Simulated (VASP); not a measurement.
# BN (P4/nmm) in VASP: relaxation of cell and atoms with r2SCAN

Aim: the relaxation of cell and atoms of BN with r2SCAN.

All numbers are computed with VASP 6.6.1; they aren't measurements. Logs are shortened: lines on timing, memory, paths and dates and some standing lists are left out, and cuts for length are marked.

## Step 1: The cell of the first run

Symmetry: P4/nmm, No. 129, tetragonal system. The conventional cell has a = 3.096 Å, b = 3.096 Å, c = 3.912 Å, α = 90.00°, β = 90.00°, γ = 90.00°. B (site symmetry 4mm) has 4 N at 1.80 Å within 2.4 Å. Within 2.4 Å of N (site symmetry -4m2) lie 4 B at 1.80 Å and 4 N at 2.19 Å.

## Step 2: Relaxation of cell and atoms, r2SCAN

The input, POSCAR:

```
BN
1.0
    3.0955931061      0.0000000000      0.0000000000
    0.0000000000      3.0955931061      0.0000000000
    0.0000000000      0.0000000000      3.9115510716
B N
2 2
Direct
    0.0000000000      0.5000000000      0.2351000000
    0.5000000000      0.0000000000      0.7649000000
    0.0000000000      0.0000000000      0.0000000000
    0.5000000000      0.5000000000      0.0000000000
```

The input, INCAR.step1:

```
SYSTEM = BN
  ALGO = Normal
  EDIFF = 1E-4
  ENCUT = 600
  GGA = PE
  ISMEAR = 0
  LASPH = .TRUE.
  LCHARG = .FALSE.
  LREAL = .FALSE.
  LWAVE = .TRUE.
  NELM = 80
  PREC = Accurate
  SIGMA = 0.1
```

The input, INCAR.step2:

```
SYSTEM = BN
  ALGO = Normal
  EDIFF = 1E-6
  EDIFFG = -0.04
  ENCUT = 600
  IBRION = 2
  ISIF = 3
  ISMEAR = 0
  ISTART = 1
  LASPH = .TRUE.
  LCHARG = .FALSE.
  LMIXTAU = .TRUE.
  LREAL = .FALSE.
  LWAVE = .FALSE.
  METAGGA = R2SCAN
  NELM = 80
  NSW = 90
  PREC = Accurate
  SIGMA = 0.1
```

The input, KPOINTS:

```
k-points
0
G
  6 6 4
  0 0 0
```

Potentials or basis: VASP PAW PBE potentials, release 64 (B, N).

The run is started by

```
$ cat potpaw_PBE.64/B/POTCAR potpaw_PBE.64/N/POTCAR > POTCAR
$ cp INCAR.step1 INCAR
$ mpirun -np 1 vasp_std > vasp.out
$ cp INCAR.step2 INCAR
$ mpirun -np 1 vasp_std > vasp.out
```

OUTCAR:

```text
SYSTEM = BN
   EDIFF = 1E-6
   EDIFFG = -0.04
   ENCUT = 600
   IBRION = 2
   ISIF = 3
   ISMEAR = 0
   ISTART = 1
   LASPH = .TRUE.
   LREAL = .FALSE.
   METAGGA = R2SCAN
   NELM = 80
   NSW = 90
   PREC = Accurate

 ion  position               nearest neighbor table
   1  0.000  0.500  0.235-   3 1.80   4 1.80   3 1.80   4 1.80
   2  0.500  0.000  0.765-   3 1.80   4 1.80   4 1.80   3 1.80
   3  0.000  0.000  0.000-   1 1.80   2 1.80   1 1.80   2 1.80
   4  0.500  0.500  0.000-   1 1.80   2 1.80   2 1.80   1 1.80

  LATTYP: Found a simple tetragonal cell.
 ALAT       =     3.0955931061
 C/A-ratio  =     1.2635869565

  Lattice vectors:

 A1 = (   3.0955931061,   0.0000000000,   0.0000000000)
 A2 = (   0.0000000000,   3.0955931061,   0.0000000000)
 A3 = (   0.0000000000,   0.0000000000,   3.9115510716)

Analysis of symmetry for initial positions (statically):
=====================================================================
 Subroutine PRICEL returns:
 Original cell was already a primitive cell.

 Routine SETGRP: Setting up the symmetry group for a
 simple tetragonal supercell.

 Subroutine GETGRP returns: Found 16 space group operations
 (whereof  8 operations were pure point group operations)
 out of a pool of 16 trial point group operations.

The static configuration has the point symmetry D_2d.
 The point group associated with its full space group is D_4h.

Analysis of symmetry for dynamics (positions and initial velocities):
=====================================================================
 Subroutine PRICEL returns:
 Original cell was already a primitive cell.

 Routine SETGRP: Setting up the symmetry group for a
 simple tetragonal supercell.

 Subroutine GETGRP returns: Found 16 space group operations
 (whereof  8 operations were pure point group operations)
 out of a pool of 16 trial point group operations.

The dynamic configuration has the point symmetry D_2d.
 The point group associated with its full space group is D_4h.

 Subroutine INISYM returns: Found 16 space group operations
 (whereof  8 operations are pure point group operations),
 and found     1 'primitive' translations

----------------------------------------------------------------------------------------

                                     Primitive cell

  volume of cell :      37.4832

  direct lattice vectors                    reciprocal lattice vectors
[... 120 lines left out ...]
   LEPSILON=     F    determine dielectric tensor
   LRPA    =     F    only Hartree local field effects (RPA)
 conjugate gradient relaxation of ions
 non-spin polarized calculation
 Gauss-broadening in eV      SIGMA  =   0.10
  energy-cutoff  :      600.00
  volume of cell :       37.48
 maximum number of plane-waves:      1288
 NGX is ok and might be reduce to    28

--------------------------------------- Ionic step        1  -------------------------------------------

 number of electron      15.9999999 magnetization

 Free energy of the ion-electron system (eV)
  ---------------------------------------------------
  ext. energy  EPLUGINS =         0.00000000
  ---------------------------------------------------
  free energy    TOTEN  =       -25.84012887 eV

  energy without entropy =      -25.82523077  energy(sigma->0) =      -25.83267982

------------------------ aborting loop because EDIFF is reached ----------------------------------------

  FORCE on cell =-STRESS in cart. coord.  units (eV):
  Direction    XX          YY          ZZ          XY          YZ          ZX
  --------------------------------------------------------------------------------------
  -------------------------------------------------------------------------------------
  Total       -4.1614900     -4.1614900     -9.6388610      0.0000000     -0.0000000      0.0000000
  in kB     -177.8781844   -177.8781844   -412.0022163      0.0000000     -0.0000000      0.0000000
  external PRESSURE =    -255.9195284 kB  Pullay stress =       0.0000000 kB
[... 95 lines left out ...]
  FREE ENERGIE OF THE ION-ELECTRON SYSTEM (eV)
  ---------------------------------------------------
  free  energy   TOTEN  =       -27.9090072117 eV

  energy  without entropy=      -27.9016773639  energy(sigma->0) =      -27.90534229

[... ionic steps 4 to 20 ...]

--------------------------------------- Ionic step       21  -------------------------------------------

 number of electron      16.0000003 magnetization

------------------------ aborting loop because EDIFF is reached ----------------------------------------
[... 71 lines left out ...]
--------------------------------------- Ionic step       23  -------------------------------------------

 number of electron      16.0000004 magnetization

 Free energy of the ion-electron system (eV)
  ---------------------------------------------------
  ext. energy  EPLUGINS =         0.00000000
  ---------------------------------------------------
  free energy    TOTEN  =       -30.44355193 eV

  energy without entropy =      -30.44064035  energy(sigma->0) =      -30.44209614

 E-fermi :   4.5234     XC(G=0): -10.4766

 val. band max:        4.1972668348   @ k =   0.0000   0.0000   0.5000
 cond. band min:       4.5769091513   @ k =   0.1667   0.0000   0.0000
 fundamental gap:      0.3796423165
 Fermi energy:         4.5234452205

 k-point     1 :       0.0000    0.0000    0.0000
  band No.  band energies     occupation
      1     -17.4623      2.00000
      2      -9.1623      2.00000
      3      -6.8643      2.00000
      4      -6.8643      2.00000
      5      -3.0379      2.00000
      6       0.7399      2.00000
      7       0.7399      2.00000
      8       3.7985      2.00000
      9       3.9029      2.00000
     10       6.4235      0.00000
     11       9.5986      0.00000
     12      14.1390      0.00000
[... 331 lines left out ...]
 k-point    24 :       0.5000    0.0000    0.5000
  band No.  band energies     occupation
      1     -14.8517      2.00000
      2     -14.8517      2.00000
      3      -3.8861      2.00000
      4      -3.8861      2.00000
      5      -1.7096      2.00000
      6      -1.7096      2.00000
      7      -1.1247      2.00000
      8      -1.1247      2.00000
      9       8.8612      0.00000
     10       8.8612      0.00000
     11      11.0092      0.00000
     12      11.0092      0.00000

 [... further k-points ...]
[... 5 lines left out ...]
  --------------------------------------------------------------------------------------
  -------------------------------------------------------------------------------------
  Total        0.0192894      0.0192894     -0.0628517      0.0000000     -0.0000000      0.0000000
  in kB        0.8116337      0.8116337     -2.6445909      0.0000000     -0.0000000      0.0000000
  external PRESSURE =      -0.3404411 kB  Pullay stress =       0.0000000 kB
[... 19 lines left out ...]
  FREE ENERGIE OF THE ION-ELECTRON SYSTEM (eV)
  ---------------------------------------------------
  free  energy   TOTEN  =       -30.4435519300 eV

  energy  without entropy=      -30.4406403508  energy(sigma->0) =      -30.44209614

 reached required accuracy - stopping structural energy minimisation
```

OUTCAR.step1:

```text
SYSTEM = BN
   EDIFF = 1E-4
   ENCUT = 600
   GGA = PE
   ISMEAR = 0
   LASPH = .TRUE.
   LREAL = .FALSE.
   NELM = 80
[... 590 lines left out ...]
      1.54780      0.00000      2.99195         0.000000      0.000000      4.642609
      0.00000      0.00000      0.00000         0.000000     -0.000000      0.000000
      1.54780      1.54780      0.00000        -0.000000      0.000000      0.000000
 -----------------------------------------------------------------------------------
    total drift:                                0.000000      0.000000     -0.000000

  FREE ENERGIE OF THE ION-ELECTRON SYSTEM (eV)
  ---------------------------------------------------
  free  energy   TOTEN  =       -23.3008678049 eV

  energy  without entropy=      -23.2859982531  energy(sigma->0) =      -23.29343303
```

Run time: 8.4 min. Hardware: 1 thread of Intel Xeon 6975P-C (Granite Rapids), shared host; peak memory 0.17 GiB.

Results:

| Property | Result |
| --- | --- |
| Free energy | -30.4436 eV |
| Relaxed volume | 9.52 Å³/atom |
| Relaxed cell | a = 3.209 Å, b = 3.209 Å, c = 3.697 Å, α = 90.00°, β = 90.00°, γ = 90.00° |
| Space group after relaxing (to 0.1 Å) | P4/mmm (No. 123) |
| Energy gained by relaxing | 1150.9 meV/atom |
| Ionic steps | 23 |
| Pressure after relaxing | 0.0 GPa |
| Largest force after relaxing | 0.010 eV/Å |
| Band gap on the k mesh | zero (bands 8 and 9 overlap by 0.70 eV) |

Forces in eV/Å, atoms in the order of the input:
```
B    0.000  0.000  0.010
B    0.000  0.000 -0.010
N    0.000  0.000  0.000
N    0.000  0.000  0.000
```

The path:
```tsv
step	energy change (eV)	largest force (eV/Å)	pressure (GPa)	volume (Å³)
1	0.0000	4.9262	-25.59	37.48
2	-2.0689	2.4448	34.88	29.88
3	-2.0689	1.9817	43.48	29.27
4	-3.4882	1.4508	30.03	29.84
5	-3.8410	0.1361	-14.29	30.21
6	-4.2106	0.6991	1.22	30.19
7	-4.2138	0.7590	2.68	30.19
8	-4.3049	0.5630	3.63	30.56
9	-4.4768	0.1249	5.09	31.68
10	-4.4578	0.6363	8.43	33.85
11	-4.5242	0.1263	6.86	32.63
12	-4.5135	0.2429	-7.54	35.08
13	-4.5439	0.1724	-0.16	33.69
14	-4.5649	0.1752	0.03	34.46
15	-4.5895	0.1797	0.51	36.22
16	-4.5930	0.1790	0.52	37.04
17	-4.5934	0.1786	0.55	37.39
18	-4.5958	0.1267	-2.30	37.98
19	-4.5962	0.1413	-1.51	37.81
20	-4.5985	0.1172	-1.26	37.86
21	-4.6027	0.0491	-0.49	38.00
22	-4.5996	0.0821	0.98	38.27
23	-4.6034	0.0104	-0.03	38.08
```

Final structure:
```yaml
crystal:
  lattice:
    - [3.20924, 0.00000, 0.00000]
    - [0.00000, 3.20924, 0.00000]
    - [0.00000, 0.00000, 3.69713]
  atoms:
    - { symbol: B, position: [0.00000, 0.50000, 0.99901] }
    - { symbol: B, position: [0.50000, 0.00000, 0.00099] }
    - { symbol: N, position: [0.00000, 0.00000, 0.00000] }
    - { symbol: N, position: [0.50000, 0.50000, 0.00000] }
```

Caveat: the k points lie up to 0.42 Å⁻¹ apart in the final cell, too coarse for converged energies and pressures of a metal; semilocal functionals underestimate gaps, and a narrow one can read as zero; the PAW data sets were made with another functional, which shifts forces and pressure a little.

The gap in the log of VASP goes by the Fermi energy; the results here count the filled bands.